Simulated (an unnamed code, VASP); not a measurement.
**Two plane-wave programs on MgO2**

```xyz
3
Lattice="1.5406 0.8894 3.3542 -1.5406 0.8894 3.3542 0.0000 -1.7789 3.3542" Properties=species:S:1:pos:R:3 pbc="T T T"
Mg    0.0000    0.0000    0.0000
O     0.0000    0.0000    4.3147
O     0.0000    0.0000    5.7479
```

Change from the starting cell: strain -0.040 along x and y, -0.040 along z, atoms carried along.

Alike in both runs: task single point; functional r2SCAN; k mesh 12 × 12 × 12; occupations gaussian, width 0.05 eV; no spin polarisation.

```csv
,VASP,unnamed code
version,VASP 6.6.1,unnamed code
potentials or method,"VASP PAW PBE potentials, release 64 (Mg_sv, O)","scalar-relativistic, plane waves, PAW"
plane-wave cutoff (eV),920,500
valence electrons in the cell,22,22
```

The unnamed code gave:

```
gap on the k mesh at the Fermi level (eV)                     : 3.77
least direct gap on the mesh (eV)                             : 3.77
pressure (GPa)                                                : 14.2
traceless stress, the component that is largest in VASP (GPa) : 7.14
rms of the force components (eV/Å)                            : 0.206
```

Which values does VASP return?

gap on the k mesh at the Fermi level (eV): 3.74; least direct gap on the mesh (eV): 3.74; pressure (GPa): 15.3; traceless stress, the component that is largest in VASP (GPa): 8.67; rms of the force components (eV/Å): 0.320.

VASP's potentials were made for PBE, not for r2SCAN. Atom by atom the forces differ by 0.114 eV/Å (rms over components).

Time and hardware:

|  | VASP | unnamed code |
| --- | --- | --- |
| wall time | not given | 17 s |
| run on | 1 core | 1 thread |
| processor | Intel Xeon 6975P-C (Granite Rapids) | Intel Xeon at 2.5 GHz (Skylake/Cascade Lake) |
| launch command | `mpirun -np 1 vasp_std > vasp.out` | `dft run input.yaml --threads 1 --pin off --max-ram 2560MiB --backend cpu --events-out ev --progress --plain --runs-dir out` |

Each time is that of a single run on a host shared with other jobs, which can slow it. A run may also have computed things that aren't shown. The unnamed code was a development build. These times show the scale of the cost.
